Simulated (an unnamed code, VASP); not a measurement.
This is a calculation of SnSe2 for the unnamed code.

Contents of input.yaml:

```yaml
crystal:
  lattice:
    - [3.811, 0.0, 0.0]
    - [-1.9055, 3.3004228138, 0.0]
    - [0.0, 0.0, 6.136]
  atoms:
    - { symbol: Sn, position: [0.0, 0.0, 0.0] }
    - { symbol: Se, position: [0.6666666667, 0.3333333333, 0.751] }
    - { symbol: Se, position: [0.3333333333, 0.6666666667, 0.249] }
hamiltonian:
  xc: revpbe
  pseudopotentials: { kind: paw }
kpoints:
  mp_grid: { grid: [8, 8, 5] }
scf:
  occupations: { method: fermi_dirac, width: 0.05 }
output:
  forces: true
  stress: true
relax:
  f_tol: 0.01
  max_steps: 40
  cell: { stress_tol: 0.05 }
```

Potentials or basis: unnamed-code PAW.

Launch:

```console
$ dft run input.yaml --threads 2 --pin off --max-ram 5120MiB --backend cpu --events-out ev --progress --plain --runs-dir out
```

Translate it to VASP 6.6.1. Potentials there: VASP PAW PBE potentials, release 64 (Sn_d, Se).

As run (the cutoff follows the program's own potentials):

File INCAR:

```
  PREC = Accurate
  ENCUT = 600
  EDIFF = 1E-6
  ISMEAR = -1
  SIGMA = 0.05
  LREAL = False
  LASPH = True
  NELM = 80
  ALGO = Normal
  ISIF = 3
  LWAVE = False
  LCHARG = False
  GGA = RE
  IBRION = 2
  NSW = 60
  EDIFFG = -0.01
```

Contents of KPOINTS:

```
regular mesh
0
Gamma
  8 8 5
```

File POSCAR:

```
SnSe2
1.0
    3.8110000000      0.0000000000      0.0000000000
   -1.9055000000      3.3004228138      0.0000000000
    0.0000000000      0.0000000000      6.1360000000
Sn Se
1 2
Direct
    0.0000000000      0.0000000000      0.0000000000
    0.6666666667      0.3333333333      0.7510000000
    0.3333333333      0.6666666667      0.2490000000
```

Potentials or basis: VASP PAW PBE potentials, release 64 (Sn_d, Se).

Command:

```sh
$ cat potpaw_PBE.64/Sn_d/POTCAR potpaw_PBE.64/Se/POTCAR > POTCAR
$ mpirun -np 1 vasp_std > vasp.out
```

Both were run:

|  | VASP | unnamed code | unnamed code less VASP |
| --- | --- | --- | --- |
| relaxed volume (Å³/atom) | 36.55 | 39.17 | +2.624 |
| relaxed length of the cell vector where the two differ most in proportion (Å) | 8.305 | 8.911 | +0.6060 |

VASP's potentials were made for PBE, not for revPBE. One of these differences is far larger than is usual between the two programs; its cause wasn't traced. VASP's potentials hold 26 valence electrons a cell and the unnamed code's 46, so a difference there can come from the potentials and not from the codes.

Noted on VASP's run: the volume moved by over 15 %. Noted on the unnamed code's run: the volume moved by over 15 %; odd divisions of the mesh miss points on the zone boundary, where band edges often lie, so the gap on the mesh can be too wide; the plane-wave basis is chosen anew once the cell has moved, so the energies of steps on either side of that aren't comparable.

Run times:

|  | unnamed code | VASP |
| --- | --- | --- |
| wall time | 31 s | not given |
| run on | 2 threads | 1 core |
| processor | Intel Xeon Platinum 8581C (Emerald Rapids) | Intel Xeon 6975P-C (Granite Rapids) |
| launch command | `dft run input.yaml --threads 2 --pin off --max-ram 5120MiB --backend cpu --events-out ev --progress --plain --runs-dir out` | `mpirun -np 1 vasp_std > vasp.out` |

Each time is that of a single run on a host shared with other jobs, which can slow it. The unnamed code's time covers its whole relaxation, of 22 steps. The unnamed code was a development build. These times show the scale of the cost.
